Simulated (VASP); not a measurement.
Zr: relaxation of shape and atoms at fixed volume with PBE

The system is Zr.

```
Zr
1.0
     4.88585    0.00000    0.00000
    -2.44293    4.23127    0.00000
     0.00000    0.00000    3.05118
Zr
3
Direct
  0.66667 0.33333 0.50000
  0.33333 0.66667 0.50000
  0.00000 0.00000 0.00000
```

This isn't the form of Zr at room conditions, which is hcp.

```yaml
Program: VASP 6.6.1
Task: relaxation of shape and atoms at fixed volume
Functional: PBE
Potentials_or_basis: VASP PAW PBE potentials, release 64 (Zr_sv)
Cutoff: 500 eV
k_mesh: 12 × 12 × 14
Occupations: methfessel-paxton, width 0.2 eV
Spin: no spin polarisation
Dipole_correction: no
Further_INCAR_settings: ALGO = Normal; EDIFF = 1e-07; IBRION = 2; EDIFFG = -0.01; NSW = 50; ISIF = 4
```

```
Pressure after relaxing : 10.7 GPa
Band gap on the k mesh  : zero (bands 18 and 19 overlap by 0.70 eV)
```

Stress tensor (GPa, compression positive):
```
10.65  0.00  0.00
 0.00 10.65  0.00
 0.00  0.00 10.72
```

Final structure:
```yaml
crystal:
  lattice:
    - [4.88585, 0.00000, 0.00000]
    - [-2.44293, 4.23127, 0.00000]
    - [0.00000, 0.00000, 3.05118]
  atoms:
    - { symbol: Zr, position: [0.66667, 0.33333, 0.50000] }
    - { symbol: Zr, position: [0.33333, 0.66667, 0.50000] }
    - { symbol: Zr, position: [0.00000, 0.00000, 0.00000] }
```

Levels at points of the mesh, in eV from the Fermi level:
```tsv
k point	band 15	band 16	band 17	band 18	band 19	band 20	band 21	band 22
(0.00, 0.00, 0.00)	-0.46	-0.46	-0.41	-0.41	-0.17	0.88	1.74	1.74
(0.50, 0.00, 0.00)	-3.08	-0.74	-0.72	-0.56	-0.05	0.76	1.15	2.01
(0.00, 0.00, 0.50)	-2.11	-2.11	-2.05	-1.25	1.27	1.27	1.86	1.86
(0.50, 0.00, 0.50)	-2.20	-1.71	-0.88	-0.46	0.24	0.99	1.58	1.63
```

Run time: 5.8 min on 1 thread of Oxide Virtual Turin-like Processor, on a shared host, peak memory 0.25 GiB.
